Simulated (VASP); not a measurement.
# CsBr (Pm-3m) in VASP: a series of runs

CsBr is run at these levels: PBEsol; tasks: elastic constants.

All numbers are computed with VASP 6.6.1; they aren't measurements. Logs are shortened: lines on timing, memory, paths and dates and some standing lists are left out, and cuts for length are marked.

### 1 The cell of the first run

Symmetry: Pm-3m, No. 221, cubic system. Conventional cell: a = 3.756 Å, b = 3.756 Å, c = 3.756 Å, α = 90.00°, β = 90.00°, γ = 90.00°. Cs (site symmetry m-3m) has 8 Br at 3.25 Å and 6 Cs at 3.76 Å within 4.3 Å. Br (site symmetry m-3m) has 8 Cs at 3.25 Å and 6 Br at 3.76 Å within 4.3 Å.

### 2 Elastic constants, PBEsol

Input file INCAR:

```
SYSTEM = CsBr
ALGO = Normal
EDIFF = 1E-8
ENCUT = 500
GGA = PS
GGA_COMPAT = .False.
IBRION = 6
ISIF = 3
ISMEAR = 0
LASPH = .True.
LCHARG = .False.
LREAL = .False.
LWAVE = .False.
NBANDS = 15
NELM = 120
NFREE = 2
NSW = 1
POTIM = 0.015
PREC = Accurate
SIGMA = 0.01
```

Input file KPOINTS:

```
k-points
0
Gamma
  6 6 6
  0 0 0
```

Input file POSCAR:

```
CsBr
1.0
    3.7557640099      0.0000000000      0.0000000000
    0.0000000000      3.7557640099      0.0000000000
    0.0000000000      0.0000000000      3.7557640099
Cs Br
1 1
Direct
    0.0000000000      0.0000000000      0.0000000000
    0.5000000000      0.5000000000      0.5000000000
```

Potentials or basis: VASP PAW PBE potentials, release 64 (Cs_sv, Br).

The run is started by

```console
> cat potpaw_PBE.64/Cs_sv/POTCAR potpaw_PBE.64/Br/POTCAR > POTCAR
> mpirun -np 1 vasp_std > vasp.out
```

OUTCAR:

```text
SYSTEM = CsBr
   EDIFF = 1E-8
   ENCUT = 500
   GGA = PS
   IBRION = 6
   ISIF = 3
   ISMEAR = 0
   LASPH = .True.
   LREAL = .False.
   NELM = 120
   NFREE = 2
   NSW = 1
   POTIM = 0.015
   PREC = Accurate

 ion  position               nearest neighbor table
   1  0.000  0.000  0.000-
   2  0.500  0.500  0.500-

  LATTYP: Found a simple cubic cell.
 ALAT       =     3.7557640099

  Lattice vectors:

 A1 = (   3.7557640099,   0.0000000000,   0.0000000000)
 A2 = (   0.0000000000,   3.7557640099,   0.0000000000)
 A3 = (   0.0000000000,   0.0000000000,   3.7557640099)

Analysis of symmetry for initial positions (statically):
=====================================================================
 Subroutine PRICEL returns:
 Original cell was already a primitive cell.

 Routine SETGRP: Setting up the symmetry group for a
 simple cubic supercell.

 Subroutine GETGRP returns: Found 48 space group operations
 (whereof 48 operations were pure point group operations)
 out of a pool of 48 trial point group operations.

The static configuration has the point symmetry O_h .

Analysis of symmetry for dynamics (positions and initial velocities):
=====================================================================
 Subroutine PRICEL returns:
 Original cell was already a primitive cell.

 Routine SETGRP: Setting up the symmetry group for a
 simple cubic supercell.

 Subroutine GETGRP returns: Found 48 space group operations
 (whereof 48 operations were pure point group operations)
 out of a pool of 48 trial point group operations.

The dynamic configuration has the point symmetry O_h .

 Subroutine INISYM returns: Found 48 space group operations
 (whereof 48 operations are pure point group operations),
 and found     1 'primitive' translations

----------------------------------------------------------------------------------------

                                     Primitive cell

  volume of cell :      52.9779

  direct lattice vectors                    reciprocal lattice vectors
     3.755764010  0.000000000  0.000000000     0.266257411  0.000000000  0.000000000
     0.000000000  3.755764010  0.000000000     0.000000000  0.266257411  0.000000000
     0.000000000  0.000000000  3.755764010     0.000000000  0.000000000  0.266257411

  length of vectors
     3.755764010  3.755764010  3.755764010     0.266257411  0.266257411  0.266257411

  position of ions in fractional coordinates (direct lattice)
     0.000000000  0.000000000  0.000000000
     0.500000000  0.500000000  0.500000000

  ion indices of the primitive-cell ions
   primitive index   ion index
                 1           1
                 2           2

----------------------------------------------------------------------------------------

 KPOINTS: k-points

Automatic generation of k-mesh.
 Grid dimensions read from file:
 generate k-points for:    6    6    6

 Generating k-lattice:

  Cartesian coordinates                     Fractional coordinates (reciprocal lattice)
     0.044376235  0.000000000  0.000000000     0.166666667  0.000000000  0.000000000
     0.000000000  0.044376235  0.000000000     0.000000000  0.166666667  0.000000000
     0.000000000  0.000000000  0.044376235     0.000000000  0.000000000  0.166666667

  Length of vectors
     0.044376235  0.044376235  0.044376235

  Shift w.r.t. Gamma in fractional coordinates (k-lattice)
[... 104 lines left out ...]
  -------------------------------------------------------------------------------------
  Total        5.0965074      5.0965074      5.0965074     -0.0000000     -0.0000000     -0.0000000
  in kB      154.1304175    154.1304175    154.1304175     -0.0000000     -0.0000000     -0.0000000
  external PRESSURE =     154.1304175 kB  Pullay stress =       0.0000000 kB
[... 89 lines left out ...]
  FREE ENERGIE OF THE ION-ELECTRON SYSTEM (eV)
  ---------------------------------------------------
  free  energy   TOTEN  =        -5.4847693104 eV

  energy  without entropy=       -5.4847693104  energy(sigma->0) =       -5.48476931

[... ionic steps 4 to 14 ...]

--------------------------------------- Ionic step       15  -------------------------------------------

 number of electron      15.9999998 magnetization

------------------------ aborting loop because EDIFF is reached ----------------------------------------
[... 67 lines left out ...]
--------------------------------------- Ionic step       17  -------------------------------------------

 number of electron      16.0000001 magnetization

 Free energy of the ion-electron system (eV)
  ---------------------------------------------------
  ext. energy  EPLUGINS =         0.00000000
  ---------------------------------------------------
  free energy    TOTEN  =        -5.56449296 eV

  energy without entropy =       -5.56449296  energy(sigma->0) =       -5.56449296

 E-fermi :   2.5614     XC(G=0): -10.1797

 val. band max:        2.4902179858   @ k =   0.0000   0.0000   0.0000
 cond. band min:       6.1167689361   @ k =   0.0000   0.0000   0.0000
 fundamental gap:      3.6265509502
 Fermi energy:         2.5614260755

 k-point     1 :       0.0000    0.0000    0.0000
  band No.  band energies     occupation
      1     -17.5236      2.00000
      2     -10.7869      2.00000
      3      -3.7807      2.00000
      4      -3.7807      2.00000
      5      -3.7803      2.00000
      6       2.4891      2.00000
      7       2.4902      2.00000
      8       2.4902      2.00000
      9       6.1168      0.00000
     10       6.1184      0.00000
     11       8.7516      0.00000
     12      12.4397      0.00000
     13      12.4405      0.00000
     14      12.4405      0.00000
[... 401 lines left out ...]
      2     -10.9231      2.00000
      3      -4.3007      2.00000
      4      -3.6198      2.00000
      5      -3.5781      2.00000
      6       1.1548      2.00000
      7       2.1367      2.00000
      8       2.2237      2.00000
      9       7.0393      0.00000
     10       7.8480      0.00000
     11       9.7996      0.00000
     12      11.3108      0.00000
     13      12.2840      0.00000
     14      13.6151      0.00000
     15      14.5860      0.00000

 [... further k-points ...]

------------------------ aborting loop because EDIFF is reached ----------------------------------------

  FORCE on cell =-STRESS in cart. coord.  units (eV):
  Direction    XX          YY          ZZ          XY          YZ          ZX
  --------------------------------------------------------------------------------------
  -------------------------------------------------------------------------------------
  Total        5.0964445      5.0986123      5.0986123      0.0000000      0.0000000     -0.0000000
  in kB      154.1285145    154.1940729    154.1940729      0.0000000      0.0000000     -0.0000000
  external PRESSURE =     154.1722201 kB  Pullay stress =       0.0000000 kB
[... 17 lines left out ...]
  FREE ENERGIE OF THE ION-ELECTRON SYSTEM (eV)
  ---------------------------------------------------
  free  energy   TOTEN  =        -5.5644929591 eV

  energy  without entropy=       -5.5644929591  energy(sigma->0) =       -5.56449296

 INTERNAL STRAIN TENSORS FROM STRAINED CELLS
 ============================================

 INTERNAL STRAIN TENSOR FOR ION    1 for displacements in x,y,z  (eV/Angst):
          X           Y           Z          XY          YZ          ZX
  --------------------------------------------------------------------------------
  x     0.00000     0.00000     0.00000     0.00000     0.00000     0.00000
  y     0.00000     0.00000     0.00000     0.00000     0.00000     0.00000
  z     0.00000     0.00000     0.00000     0.00000     0.00000     0.00000

 INTERNAL STRAIN TENSORS FROM DISPLACED ATOMS
 ============================================

 INTERNAL STRAIN TENSOR FOR ION    1 for displacements in x,y,z  (eV/Angst):
          X           Y           Z          XY          YZ          ZX
  --------------------------------------------------------------------------------
  x     0.00000     0.00000     0.00000     0.00000     0.00000     0.00000
  y     0.00000     0.00000     0.00000     0.00000     0.00000     0.00000
  z     0.00000     0.00000     0.00000     0.00000     0.00000     0.00000

 INTERNAL STRAIN TENSOR FOR ION    2 for displacements in x,y,z  (eV/Angst):
          X           Y           Z          XY          YZ          ZX
  --------------------------------------------------------------------------------
  x     0.00000     0.00000     0.00000     0.00000     0.00000     0.00000
  y     0.00000     0.00000     0.00000     0.00000     0.00000     0.00000
  z     0.00000     0.00000     0.00000     0.00000     0.00000     0.00000

 Eigenvectors and eigenvalues of the dynamical matrix
 ----------------------------------------------------

   1 f  =    4.726265 THz    29.696001 2PiTHz  157.651244 cm-1    19.546254 meV
             X         Y         Z           dx          dy          dz
      0.000000  0.000000  0.000000    -0.000000    0.613453    0.000000
      1.877882  1.877882  1.877882     0.000000   -0.789731    0.000000
[... 21 lines left out ...]
   6 f/i=    0.004113 THz     0.025845 2PiTHz    0.137205 cm-1     0.017011 meV
             X         Y         Z           dx          dy          dz
      0.000000  0.000000  0.000000     0.003645    0.402818    0.679264
      1.877882  1.877882  1.877882     0.002831    0.312904    0.527644

--------------------------------------------------------------------------------------------------------

 ELASTIC MODULI CONTR FROM IONIC RELAXATION (kBar)
 Direction    XX          YY          ZZ          XY          YZ          ZX
 --------------------------------------------------------------------------------
 XX           0.0000      0.0000      0.0000      0.0000      0.0000      0.0000
 YY           0.0000      0.0000      0.0000      0.0000      0.0000      0.0000
 ZZ           0.0000      0.0000      0.0000      0.0000      0.0000      0.0000
 XY           0.0000      0.0000      0.0000      0.0000      0.0000      0.0000
 YZ           0.0000      0.0000      0.0000      0.0000      0.0000      0.0000
 ZX           0.0000      0.0000      0.0000      0.0000      0.0000      0.0000
 --------------------------------------------------------------------------------

 TOTAL ELASTIC MODULI (kBar)
 Direction    XX          YY          ZZ          XY          YZ          ZX
 --------------------------------------------------------------------------------
 XX         841.8750    569.6606    569.6606      0.0000      0.0000     -0.0000
 YY         569.6606    841.8750    569.6606     -0.0000     -0.0000      0.0000
 ZZ         569.6606    569.6606    841.8750      0.0000      0.0000      0.0000
 XY           0.0000     -0.0000      0.0000    568.8791      0.0000      0.0000
 YZ           0.0000     -0.0000      0.0000      0.0000    568.8791      0.0000
 ZX          -0.0000      0.0000      0.0000      0.0000      0.0000    568.8791
 --------------------------------------------------------------------------------
```

Wall time 6.8 min (1 thread of Oxide Virtual Turin-like, shared host); peak memory 0.21 GiB.

Results:

* Elastic constants C11, C12, C44: 100, 72, 57 GPa
* Voigt bulk modulus: 81 GPa
* Highest phonon frequency at Γ, LO-TO splitting left out: 158 cm⁻¹

Phonon frequencies in cm⁻¹ (negative: imaginary):
```
              q point        frequencies
(0.000, 0.000, 0.000)  0 0 0 158 158 158
```

Elastic tensor in Voigt notation (GPa, in the Cartesian axes of the cell as first typed):
```
100  72  72   0   0   0
 72 100  72   0   0   0
 72  72 100   0   0   0
  0   0   0  57   0   0
  0   0   0   0  57   0
  0   0   0   0   0  57
```

Clamped-ion elastic tensor (GPa):
```
100  72  72   0   0   0
 72 100  72   0   0   0
 72  72 100   0   0   0
  0   0   0  57   0   0
  0   0   0   0  57   0
  0   0   0   0   0  57
```

Pressure term: the cell is under a pressure of 15.4 GPa, the mean of the first three numbers on OUTCAR's first "in kB" line. With IBRION = 6, VASP's tables follow a convention in which the nine constants of the upper-left block (C11, C12, …, C33) lack the cell's pressure, while stability, moduli and sound speeds follow from the slopes of stress against strain, which include it. So 15.4 GPa was added to those nine, and the others, such as C44, are unchanged. That makes C11 100 GPa in place of 84, and the Voigt bulk modulus 81 GPa in place of 66. The table in the OUTCAR excerpt is as VASP printed it.

Caveat: the cell is under stress, which shifts elastic constants; the PAW data sets were made with another functional, which shifts forces and pressure a little; spin-orbit coupling is left out, which moves the levels of the heavy elements.

### 3 Elastic constants, PBEsol

This run uses another cell than the first one, of 28.47 Å³/atom.

Input file INCAR:

```
  PREC = Accurate
  ENCUT = 500
  EDIFF = 1E-8
  ISMEAR = 0
  SIGMA = 0.01
  LREAL = False
  LASPH = True
  NELM = 120
  ALGO = Normal
  ISIF = 3
  LWAVE = False
  LCHARG = True
  GGA = PS
  NBANDS = 15
  IBRION = 6
  NFREE = 2
  POTIM = 0.015
  NSW = 1
  GGA_COMPAT = False
```

Input file KPOINTS:

```
regular mesh
0
Gamma
  6 6 6
```

Input file POSCAR:

```
CsBr
1.0
    3.8473120390      0.0000000000      0.0000000000
    0.0000000000      3.8473120390      0.0000000000
    0.0000000000      0.0000000000      3.8473120390
Cs Br
1 1
Direct
    0.0000000000      0.0000000000      0.0000000000
    0.5000000000      0.5000000000      0.5000000000
```

Potentials or basis: VASP PAW PBE potentials, release 64 (Cs_sv, Br).

The run is started by

```console
> cat potpaw_PBE.64/Cs_sv/POTCAR potpaw_PBE.64/Br/POTCAR > POTCAR
> mpirun -np 1 vasp_std > vasp.out
```

OUTCAR:

```text
PREC = Accurate
   ENCUT = 500
   EDIFF = 1E-8
   ISMEAR = 0
   LREAL = False
   LASPH = True
   NELM = 120
   ISIF = 3
   GGA = PS
   IBRION = 6
   NFREE = 2
   POTIM = 0.015
   NSW = 1

 ion  position               nearest neighbor table
   1  0.000  0.000  0.000-
   2  0.500  0.500  0.500-

  LATTYP: Found a simple cubic cell.
 ALAT       =     3.8473120390

  Lattice vectors:

 A1 = (   3.8473120390,   0.0000000000,   0.0000000000)
 A2 = (   0.0000000000,   3.8473120390,   0.0000000000)
 A3 = (   0.0000000000,   0.0000000000,   3.8473120390)

Analysis of symmetry for initial positions (statically):
=====================================================================
 Subroutine PRICEL returns:
 Original cell was already a primitive cell.

 Routine SETGRP: Setting up the symmetry group for a
 simple cubic supercell.

 Subroutine GETGRP returns: Found 48 space group operations
 (whereof 48 operations were pure point group operations)
 out of a pool of 48 trial point group operations.

The static configuration has the point symmetry O_h .

Analysis of symmetry for dynamics (positions and initial velocities):
=====================================================================
[... 793 lines left out ...]
  Total        3.6548289      3.6564562      3.6564562      0.0000000      0.0000000     -0.0000000
  in kB      102.8265817    102.8723653    102.8723653      0.0000000      0.0000000     -0.0000000
  external PRESSURE =     102.8571041 kB  Pullay stress =       0.0000000 kB
[... 17 lines left out ...]
  FREE ENERGIE OF THE ION-ELECTRON SYSTEM (eV)
  ---------------------------------------------------
  free  energy   TOTEN  =        -5.8796537816 eV

  energy  without entropy=       -5.8796537816  energy(sigma->0) =       -5.87965378

 INTERNAL STRAIN TENSORS FROM STRAINED CELLS
 ============================================

 INTERNAL STRAIN TENSOR FOR ION    1 for displacements in x,y,z  (eV/Angst):
          X           Y           Z          XY          YZ          ZX
  --------------------------------------------------------------------------------
  x     0.00000     0.00000     0.00000     0.00000     0.00000    -0.00000
  y     0.00000     0.00000     0.00000     0.00000     0.00000     0.00000
  z     0.00000     0.00000     0.00000     0.00000     0.00000     0.00000

 INTERNAL STRAIN TENSORS FROM DISPLACED ATOMS
 ============================================

 INTERNAL STRAIN TENSOR FOR ION    1 for displacements in x,y,z  (eV/Angst):
          X           Y           Z          XY          YZ          ZX
  --------------------------------------------------------------------------------
  x     0.00000     0.00000     0.00000     0.00000     0.00000     0.00000
  y     0.00000     0.00000     0.00000     0.00000     0.00000     0.00000
  z     0.00000     0.00000     0.00000     0.00000     0.00000     0.00000

 INTERNAL STRAIN TENSOR FOR ION    2 for displacements in x,y,z  (eV/Angst):
          X           Y           Z          XY          YZ          ZX
  --------------------------------------------------------------------------------
  x     0.00000     0.00000     0.00000     0.00000     0.00000     0.00000
  y     0.00000     0.00000     0.00000     0.00000     0.00000     0.00000
  z     0.00000     0.00000     0.00000     0.00000     0.00000     0.00000

 Eigenvectors and eigenvalues of the dynamical matrix
 ----------------------------------------------------

   1 f  =    4.152176 THz    26.088893 2PiTHz  138.501691 cm-1    17.172013 meV
             X         Y         Z           dx          dy          dz
      0.000000  0.000000  0.000000     0.611914    0.000000   -0.000000
      1.923656  1.923656  1.923656    -0.790925    0.000000    0.000000
[... 21 lines left out ...]
   6 f/i=    0.004475 THz     0.028118 2PiTHz    0.149273 cm-1     0.018507 meV
             X         Y         Z           dx          dy          dz
      0.000000  0.000000  0.000000    -0.000000   -0.000000   -0.790925
      1.923656  1.923656  1.923656     0.000000    0.000000   -0.611914

--------------------------------------------------------------------------------------------------------

 ELASTIC MODULI CONTR FROM IONIC RELAXATION (kBar)
 Direction    XX          YY          ZZ          XY          YZ          ZX
 --------------------------------------------------------------------------------
 XX           0.0000      0.0000      0.0000      0.0000      0.0000      0.0000
 YY           0.0000      0.0000      0.0000      0.0000      0.0000      0.0000
 ZZ           0.0000      0.0000      0.0000      0.0000      0.0000      0.0000
 XY           0.0000      0.0000      0.0000      0.0000      0.0000      0.0000
 YZ           0.0000      0.0000      0.0000      0.0000      0.0000      0.0000
 ZX           0.0000      0.0000      0.0000      0.0000      0.0000      0.0000
 --------------------------------------------------------------------------------

 TOTAL ELASTIC MODULI (kBar)
 Direction    XX          YY          ZZ          XY          YZ          ZX
 --------------------------------------------------------------------------------
 XX         688.9855    422.2812    422.2812     -0.0000     -0.0000     -0.0000
 YY         422.2812    688.9855    422.2812     -0.0000     -0.0000      0.0000
 ZZ         422.2812    422.2812    688.9855     -0.0000     -0.0000      0.0000
 XY          -0.0000     -0.0000     -0.0000    417.0745      0.0000      0.0000
 YZ          -0.0000     -0.0000     -0.0000      0.0000    417.0745      0.0000
 ZX          -0.0000      0.0000      0.0000      0.0000      0.0000    417.0745
 --------------------------------------------------------------------------------
```

OSZICAR:

```text
N       E                     dE             d eps       ncg     rms          rms(c)
DAV:   1     0.843175042188E+02    0.84318E+02   -0.70265E+03   600   0.923E+02
DAV:   2    -0.770638476580E+00   -0.85088E+02   -0.78480E+02   897   0.159E+02
[... 203 lines left out ...]
DAV:   2    -0.587973663144E+01   -0.21005E-02   -0.22187E-02  1529   0.745E-01    0.801E-02
DAV:   3    -0.587967735200E+01    0.59279E-04   -0.99153E-05  1452   0.666E-02    0.519E-02
DAV:   4    -0.587965243028E+01    0.24922E-04   -0.11029E-04  1550   0.585E-02    0.175E-02
DAV:   5    -0.587965373316E+01   -0.13029E-05   -0.16380E-05  1333   0.205E-02    0.560E-03
DAV:   6    -0.587965383244E+01   -0.99284E-07   -0.56734E-07  1557   0.564E-03    0.161E-03
DAV:   7    -0.587965377981E+01    0.52634E-07   -0.11663E-07  1473   0.198E-03    0.652E-04
DAV:   8    -0.587965378163E+01   -0.18179E-08   -0.29264E-08  1403   0.892E-04
  17 F= -.58796538E+01 E0= -.58796538E+01  d E =-.677216E-14
```

It took 11 min on 1 thread of Oxide Virtual Turin-like, shared host; peak memory 0.21 GiB.

Results:

```
Elastic constants C11, C12, C44                         : 79, 53, 42 GPa
Voigt bulk modulus                                      : 61 GPa
Highest phonon frequency at Γ, LO-TO splitting left out : 139 cm⁻¹
```

Phonon frequencies in cm⁻¹ (negative: imaginary):
```csv
q point,frequencies
"(0.000, 0.000, 0.000)",0 0 0 139 139 139
```

Elastic tensor in Voigt notation (GPa, in the Cartesian axes of the cell as first typed):
```
79 53 53  0  0  0
53 79 53  0  0  0
53 53 79  0  0  0
 0  0  0 42  0  0
 0  0  0  0 42  0
 0  0  0  0  0 42
```

Clamped-ion elastic tensor (GPa):
```
79 53 53  0  0  0
53 79 53  0  0  0
53 53 79  0  0  0
 0  0  0 42  0  0
 0  0  0  0 42  0
 0  0  0  0  0 42
```

Pressure term: here the cell is under a pressure of 10.3 GPa, so 10.3 GPa was added to the nine constants of the upper-left block (C11, C12, …, C33). The stress quoted in this step is from later in the run. That makes C11 79 GPa in place of 69, and the Voigt bulk modulus 61 GPa in place of 51. The table in the OUTCAR excerpt is as VASP printed it.

Caveat: the cell is under stress, which shifts elastic constants; the PAW data sets were made with another functional, which shifts forces and pressure a little; spin-orbit coupling is left out, which moves the levels of the heavy elements.

[end of part 1 of 3]
